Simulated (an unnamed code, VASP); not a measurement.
**Two plane-wave programs on CsCl**

```xyz
2
Lattice="4.0302 0.0000 0.0000 0.0000 4.0302 0.0000 0.0000 0.0000 4.0302" Properties=species:S:1:pos:R:3 pbc="T T T"
Cs    0.0000    0.0000    0.0000
Cl    2.0151    2.0151    2.0151
```

Alike in both runs: task single point; functional PBE; k mesh 6 × 6 × 6; occupations gaussian, width 0.02 eV; no spin polarisation.

```csv
,VASP,unnamed code
version,VASP 6.6.1,unnamed code
potentials or method,"VASP PAW PBE potentials, release 64 (Cs_sv, Cl), cutoff 500 eV","scalar-relativistic, plane waves, PAW"
valence electrons in the cell,16,16
```

|  | VASP | unnamed code | unnamed code less VASP |
| --- | --- | --- | --- |
| gap on the k mesh at the Fermi level (eV) | 5.32 | 5.33 | +0.011 |
| least direct gap on the mesh (eV) | 5.32 | 5.33 | +0.011 |
| pressure (GPa) | 2.6 | 2.6 | -0.05 |

Neither program's run includes spin-orbit coupling.

How long it took:

- unnamed code: 1.4 s of wall time on 1 thread of an Intel Xeon Platinum 8259CL (Skylake/Cascade Lake), started by `dft run input.yaml --threads 1 --pin off --max-ram 2560MiB --backend cpu --events-out ev --progress --plain --runs-dir out`.

Each time is that of a single run on a shared host, so it is rough. A time includes anything else that the run computed. The unnamed code was a development build. These times show the scale of the cost.
